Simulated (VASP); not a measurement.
# GaSi10N16 (a cell with a defect) in VASP: single point with PBE0

Aim: the single point of GaSi10N16 (a cell with a defect) with PBE0.

Program: VASP 6.6.1. These are calculated values, not measurements. Logs are shortened: lines on timing, memory, paths and dates and some standing lists are left out, and cuts for length are marked.

## 1. The cell of the first run

The cell holds a defect, 27 atoms: a = 7.663 Å, b = 7.663 Å, c = 5.852 Å, α = 90.00°, β = 90.00°, γ = 120.00°.

## 2. Single point, PBE0, collinear spin

Contents of POSCAR:

```
GaSi10N16
1.0
    7.6633883300      0.0000000000      0.0000000000
   -3.8316941700      6.6366889800      0.0000000000
    0.0000000000      0.0000000000      5.8522780000
Si Ga N
10 1 16
Direct
    0.2176959900      0.8243819100      0.3679514400
    0.8114220500      0.5812298000      0.1258843000
    0.1843832300      0.4065397100      0.3751366800
    0.5844429900      0.7609236500      0.3753352100
    0.7711920100      0.1788292300      0.1258617900
    0.2177007100      0.8243745500      0.8837941400
    0.8185302300      0.5900520600      0.6259025500
    0.1843509200      0.4065267000      0.8765030800
    0.5844705200      0.7609834600      0.8763889900
    0.7756225800      0.1737048900      0.6258096300
    0.4075359400      0.2251085300     -0.3741594200
    0.3264487800      0.6695583400      0.3761256900
    0.6881079300      0.3361107900      0.1259658900
    0.9545568500      0.6707991300      0.3771491700
    0.2725873300      0.9436108600      0.1258667800
    0.6734568200      0.7122167900      0.1258435200
    0.3650385800      0.3490566600      0.3806563700
    0.0405886400      0.3180412100      0.1258316200
    0.7052286600      0.0286020800      0.3767553200
    0.3264662600      0.6695545000      0.8755809700
    0.6886904200      0.3353301400      0.6259095700
    0.9545768300      0.6707120500      0.8746306600
    0.2760083700      0.9423111900      0.6258715500
    0.6742279200      0.7119074500      0.6258856500
    0.3648544800      0.3488693700      0.8710622400
    0.0361001000      0.3234790700      0.6257945800
    0.7052505400      0.0286481200      0.8749228100
```

Contents of INCAR.step1:

```
SYSTEM = GaSi10N16
ALGO = Normal
EDIFF = 1E-5
ENCUT = 520
GGA = PE
GGA_COMPAT = .FALSE.
ISIF = 2
ISMEAR = -1
ISPIN = 2
LASPH = .TRUE.
LCHARG = .FALSE.
LORBIT = 11
LREAL = .FALSE.
LWAVE = .TRUE.
MAGMOM = 0 0 0 0 0 0 0 0 0 0 0 0 0 0 0 0 0.38 0 0 0 0 0 0 0 0.38 0 0
NBANDS = 90
NELECT = 137.0
NELM = 200
NUPDOWN = 1.0
PREC = Accurate
SIGMA = 0.01
```

Contents of INCAR.step2:

```
SYSTEM = GaSi10N16
AEXX = 0.25
ALGO = Normal
EDIFF = 1E-6
ENCUT = 520
GGA = PE
GGA_COMPAT = .FALSE.
ISIF = 2
ISMEAR = -1
ISPIN = 2
ISTART = 1
LASPH = .TRUE.
LCHARG = .FALSE.
LHFCALC = .TRUE.
LORBIT = 11
LREAL = .FALSE.
LWAVE = .FALSE.
MAGMOM = 0 0 0 0 0 0 0 0 0 0 0 0 0 0 0 0 0.38 0 0 0 0 0 0 0 0.38 0 0
NBANDS = 90
NELECT = 137.0
NELM = 200
NUPDOWN = 1.0
PREC = Accurate
PRECFOCK = Fast
SIGMA = 0.01
```

Contents of KPOINTS:

```
k-points
0
G
  1 1 1
  0 0 0
```

Potentials or basis: VASP PAW PBE potentials, release 64 (Si, Ga_d, N).

Run with:

```bash
> cat potpaw_PBE.64/Si/POTCAR potpaw_PBE.64/Ga_d/POTCAR potpaw_PBE.64/N/POTCAR > POTCAR
> cp INCAR.step1 INCAR
> mpirun -np 1 vasp_gam > vasp.out
> cp INCAR.step2 INCAR
> mpirun -np 1 vasp_gam > vasp.out
```

OUTCAR:

```text
SYSTEM = GaSi10N16
   AEXX = 0.25
   EDIFF = 1E-6
   ENCUT = 520
   GGA = PE
   ISIF = 2
   ISMEAR = -1
   ISPIN = 2
   ISTART = 1
   LASPH = .TRUE.
   LHFCALC = .TRUE.
   LORBIT = 11
   LREAL = .FALSE.
   NELECT = 137.0
   NELM = 200
   NUPDOWN = 1.0
   PREC = Accurate
   PRECFOCK = Fast

 ion  position               nearest neighbor table
   1  0.218  0.824  0.368-  15 1.62  23 1.70  14 1.76  12 1.76   6 2.83   6 3.02   7 3.06   2 3.06
                             3 3.08   4 3.08
   2  0.811  0.581  0.126-  13 1.63  22 1.76  14 1.76  16 1.79   7 2.93   7 2.93   5 2.94   1 3.06
                             6 3.06   4 3.07   9 3.07
   3  0.184  0.407  0.375-  17 1.65  12 1.75  18 1.75  26 1.77   4 2.91   8 2.92   8 2.93   1 3.08
                            10 3.09   5 3.11
   4  0.584  0.761  0.375-  16 1.73  12 1.74  24 1.74  19 1.78   3 2.91   9 2.92   9 2.93   7 3.07
                             2 3.07   1 3.08  10 3.11   5 3.14
   5  0.771  0.179  0.126-  13 1.62  19 1.78  27 1.78  18 1.79  10 2.93  10 2.93   2 2.94   3 3.11
                             8 3.11   9 3.14   4 3.14
   6  0.218  0.824  0.884-  15 1.62  23 1.70  22 1.76  20 1.76   1 2.83   1 3.02   7 3.06   2 3.06
                             8 3.08   9 3.08
   7  0.819  0.590  0.626-  21 1.69  22 1.72  14 1.72  24 1.77   2 2.93   2 2.93  11 2.99  10 3.04
                             6 3.06   1 3.06   9 3.07   4 3.07
   8  0.184  0.407  0.877-  25 1.65  20 1.75  18 1.75  26 1.77   9 2.91   3 2.92   3 2.93   6 3.08
                            10 3.09   5 3.11
   9  0.584  0.761  0.876-  16 1.73  20 1.74  24 1.74  27 1.78   8 2.91   4 2.92   4 2.93   7 3.07
                             2 3.07   6 3.08  10 3.11   5 3.14
  10  0.776  0.174  0.626-  21 1.67  26 1.74  19 1.75  27 1.75   5 2.93   5 2.93   7 3.04   8 3.09
                             3 3.09   9 3.11   4 3.11
  11  0.408  0.225  0.626-  25 1.84  17 1.84  23 1.88  21 1.88   7 2.99
  12  0.326  0.670  0.376-   4 1.74   3 1.75   1 1.76
  13  0.688  0.336  0.126-   5 1.62   2 1.63
  14  0.955  0.671  0.377-   7 1.72   1 1.76   2 1.76
  15  0.273  0.944  0.126-   6 1.62   1 1.62
  16  0.673  0.712  0.126-   9 1.73   4 1.73   2 1.79
  17  0.365  0.349  0.381-   3 1.65  11 1.84
  18  0.041  0.318  0.126-   8 1.75   3 1.75   5 1.79
  19  0.705  0.029  0.377-  10 1.75   5 1.78   4 1.78
  20  0.326  0.670  0.876-   9 1.74   8 1.75   6 1.76
  21  0.689  0.335  0.626-  10 1.67   7 1.69  11 1.88
  22  0.955  0.671  0.875-   7 1.72   6 1.76   2 1.76
  23  0.276  0.942  0.626-   1 1.70   6 1.70  11 1.88
  24  0.674  0.712  0.626-   9 1.74   4 1.74   7 1.77
  25  0.365  0.349  0.871-   8 1.65  11 1.84
  26  0.036  0.323  0.626-  10 1.74   3 1.77   8 1.77
  27  0.705  0.029  0.875-  10 1.75   5 1.78   9 1.78

  LATTYP: Found a hexagonal cell.
 ALAT       =     7.6633883300
[... 226 lines left out ...]
  free energy    TOTEN  =      -239.30747733 eV

  energy without entropy =     -239.30747733  energy(sigma->0) =     -239.30747733

 E-fermi :   5.3011     XC(G=0):  -8.4341

 val. band max:        5.0088670745   @ k =   0.0000   0.0000   0.0000
 cond. band min:       8.5991259443   @ k =   0.0000   0.0000   0.0000
 fundamental gap:      3.5902588698
 Fermi energy:         5.3010974124

 spin component 1

 k-point     1 :       0.0000    0.0000    0.0000
  band No.  band energies     occupation
      1     -15.4083      1.00000
      2     -14.0626      1.00000
      3     -13.7344      1.00000
      4     -13.3280      1.00000
      5     -12.9593      1.00000
      6     -12.9358      1.00000
[... 72 lines left out ...]
     79      13.0037      0.00000
     80      13.4187      0.00000
 Fermi energy:         5.3010974124

 spin component 2

 k-point     1 :       0.0000    0.0000    0.0000
  band No.  band energies     occupation
      1     -15.3947      1.00000
      2     -14.0531      1.00000
      3     -13.7207      1.00000
      4     -13.3060      1.00000
      5     -12.9225      1.00000
      6     -12.9053      1.00000
[... 72 lines left out ...]
     79      13.0334      0.00000
     80      13.4376      0.00000
 [bands above 80 left out]

------------------------ aborting loop because EDIFF is reached ----------------------------------------

  FORCE on cell =-STRESS in cart. coord.  units (eV):
  Direction    XX          YY          ZZ          XY          YZ          ZX
  --------------------------------------------------------------------------------------
  -------------------------------------------------------------------------------------
  Total       40.6302102     35.5718154     51.1644142     -3.0043711      0.0065032     -0.0023749
  in kB      218.7068596    191.4782129    275.4110375    -16.1721184      0.0350056     -0.0127840
  external PRESSURE =     228.5320367 kB  Pullay stress =       0.0000000 kB

 VOLUME and BASIS-vectors are now :
 -----------------------------------------------------------------------------
  energy-cutoff  :      520.00
  volume of cell :      297.64
      direct lattice vectors                 reciprocal lattice vectors
     7.663388330  0.000000000  0.000000000     0.130490582  0.075338772  0.000000000
    -3.831694170  6.636688980  0.000000000     0.000000000  0.150677545  0.000000000
     0.000000000  0.000000000  5.852278000     0.000000000  0.000000000  0.170873632

 POSITION                                       TOTAL-FORCE (eV/Angst)
 -----------------------------------------------------------------------------------
     -1.49049      5.47117      2.15335        -0.004145     -0.020966     -0.062178
      3.99115      3.85744      0.73671         0.030773     -0.196529      0.002090
     -0.14474      2.69808      2.19540         0.043375      0.070661      0.003689
      1.56319      5.05001      2.19657        -0.017392      0.106455     -0.008948
      5.22472      1.18683      0.73658        -0.176909      0.168451     -0.001307
     -1.49043      5.47112      5.17221        -0.002089     -0.020438      0.061185
[... 19 lines left out ...]
     -0.96282      2.14683      3.66232         0.035805      0.031029      0.001114
      5.29484      0.19013      5.12029         0.017428      0.023923     -0.025445
 -----------------------------------------------------------------------------------
    total drift:                                0.000193     -0.002375     -0.003984

  FREE ENERGIE OF THE ION-ELECTRON SYSTEM (eV)
  ---------------------------------------------------
  free  energy   TOTEN  =      -239.3074773325 eV

  energy  without entropy=     -239.3074773325  energy(sigma->0) =     -239.30747733

 total charge

# of ion       s       p       d       tot
------------------------------------------
    1        0.689   1.076   0.000   1.764
    2        0.696   1.027   0.000   1.723
    3        0.703   1.042   0.000   1.745
    4        0.683   0.991   0.000   1.674
    5        0.691   1.020   0.000   1.710
    6        0.689   1.076   0.000   1.764
[... 19 lines left out ...]
   26        1.214   2.771   0.000   3.986
   27        1.209   2.759   0.000   3.968
--------------------------------------------------
tot         27.314  55.288  10.300  92.902

 magnetization (x)

# of ion       s       p       d       tot
------------------------------------------
    1       -0.000   0.000   0.000  -0.000
    2       -0.000  -0.000   0.000  -0.000
    3       -0.002  -0.001   0.000  -0.002
    4       -0.000  -0.001   0.000  -0.001
    5       -0.000  -0.000   0.000  -0.001
    6       -0.000   0.000   0.000  -0.000
[... 19 lines left out ...]
   26       -0.002   0.001   0.000  -0.000
   27       -0.000   0.001   0.000   0.001
--------------------------------------------------
tot          0.012   0.737   0.019   0.768
```

OUTCAR.step1:

```text
SYSTEM = GaSi10N16
   EDIFF = 1E-5
   ENCUT = 520
   GGA = PE
   ISIF = 2
   ISMEAR = -1
[... 537 lines left out ...]
   26        1.211   2.763   0.000   3.974
   27        1.206   2.751   0.000   3.957
--------------------------------------------------
tot         27.196  55.078  10.278  92.552

 magnetization (x)

# of ion       s       p       d       tot
------------------------------------------
    1       -0.000   0.000   0.000   0.000
    2       -0.000  -0.000   0.000  -0.001
    3       -0.001   0.001   0.000  -0.000
    4       -0.000  -0.001   0.000  -0.001
    5       -0.000   0.000   0.000  -0.000
    6       -0.000   0.000   0.000   0.000
[... 19 lines left out ...]
   26       -0.001   0.002   0.000   0.001
   27       -0.000   0.001   0.000   0.001
--------------------------------------------------
tot          0.013   0.706   0.019   0.739
```

It took 6.7 min on 1 thread of Oxide Virtual Turin-like, shared host; peak memory 0.56 GiB.

Results:

```
Free energy                                           : -239.3075 eV
Largest force                                         : 0.508 eV/Å
Net moment                                            : 1.00 μB per cell
Site moments                                          : Si -0.00; Ga +0.01; N +0.00, +0.01, -0.00, +0.38 (each value once) μB
Valence electrons inside the program's atomic spheres : Si 1.76, 1.72, 1.75, 1.67, 1.71, 1.73 (each value once); Ga 12.15; N 4.00, 3.99, 4.01, 3.97, 3.81, 3.98, 4.02 (each value once)
```

Forces in eV/Å, atoms in the order of the input:
```
Si  -0.004 -0.021 -0.062
Si   0.031 -0.197  0.002
Si   0.043  0.071  0.004
Si  -0.017  0.106 -0.009
Si  -0.177  0.168 -0.001
Si  -0.002 -0.020  0.061
Si   0.046 -0.083 -0.003
Si   0.042  0.071 -0.003
Si  -0.018  0.108  0.009
Si  -0.082  0.104  0.004
Ga   0.136  0.055  0.000
N    0.043 -0.043  0.006
N    0.471  0.191 -0.002
N    0.006 -0.011  0.026
N    0.027 -0.434  0.001
N   -0.100 -0.056  0.000
N   -0.280 -0.037  0.209
N    0.015  0.082  0.001
N    0.018  0.025  0.026
N    0.043 -0.043 -0.006
N    0.070  0.026 -0.001
N    0.003 -0.009 -0.027
N   -0.009  0.004 -0.001
N   -0.083 -0.075  0.000
N   -0.274 -0.037 -0.210
N    0.036  0.031  0.001
N    0.017  0.024 -0.025
```

Caveat: the k points lie up to 1.07 Å⁻¹ apart, too coarse for converged energies, forces and pressures; the cell carries a net charge on a neutralising background, which shifts energy and pressure; the cell is charged against a uniform background, so pressure and absolute levels hang on convention; the PAW data sets were made with another functional, which shifts forces and pressure a little; the total moment is fixed, so each spin has its own Fermi level and the state may be an excited one.
